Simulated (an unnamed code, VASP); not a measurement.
**Two plane-wave programs on AlP**

The input POSCAR:

```
AlP
1.0
    0.0000000000      2.7550000000      2.7550000000
    2.7550000000      0.0000000000      2.7550000000
    2.7550000000      2.7550000000      0.0000000000
Al P
1 1
Direct
    0.0000000000      0.0000000000      0.0000000000
    0.2500000000      0.2500000000      0.2500000000
```

File INCAR.step1:

```
ALGO = Normal ; EDIFF = 1E-5
ENCUT = 400 ; GGA = PE
GGA_COMPAT = F ; ISIF = 2
ISMEAR = -1 ; LASPH = T
LREAL = F ; LWAVE = T
NBANDS = 11 ; NELM = 120
PREC = Accurate ; SIGMA = 0.02
```

The input INCAR.step2:

```
ALGO = Normal ; EDIFF = 1E-6
ENCUT = 400 ; GGA = PE
GGA_COMPAT = F ; HFSCREEN = 0.2079
ISIF = 2 ; ISMEAR = -1
ISTART = 1 ; LASPH = T
LCHARG = T ; LELF = T
LHFCALC = T ; LREAL = F
LVHAR = T ; LWAVE = F
NBANDS = 11 ; NELM = 120
PREC = Accurate ; PRECFOCK = Normal
SIGMA = 0.02
```

KPOINTS

```
k-points
0
Gamma
  6 6 6
```

Input for the unnamed code:

```yaml
crystal:
  lattice:
    - [0, 2.755, 2.755]
    - [2.755, 0, 2.755]
    - [2.755, 2.755, 0]
  atoms:
    - { symbol: Al, position: [0, 0, 0] }
    - { symbol: P, position: [0.25, 0.25, 0.25] }
kpoints:
  mp_grid: { grid: [6, 6, 6] }
hamiltonian:
  xc: hse06
  pseudopotentials: { kind: paw }
scf:
  occupations: { method: fermi_dirac, width: 0.02 }
output:
  forces: true
  stress: true
  eigenvalues: true
```

Alike in both runs: task single point; functional HSE06; k mesh 6 × 6 × 6; occupations fermi-dirac, width 0.02 eV; no spin polarisation.

```csv
,VASP,unnamed code
version,VASP 6.6.1,unnamed-code development build
potentials or method,"VASP PAW PBE potentials, release 64 (Al, P), cutoff 400 eV","plane waves, PAW datasets (generated soft set 1)"
valence electrons in the cell,8,8
```

|  | VASP | unnamed code | unnamed code less VASP |
| --- | --- | --- | --- |
| gap on the k mesh at the Fermi level (eV) | 2.32 | 2.32 | -0.002 |

The unnamed code's warnings: stress exchange threshold loose, stress scf threshold loose.

Launch command: `mpirun -np 1 vasp_std > vasp.out`.
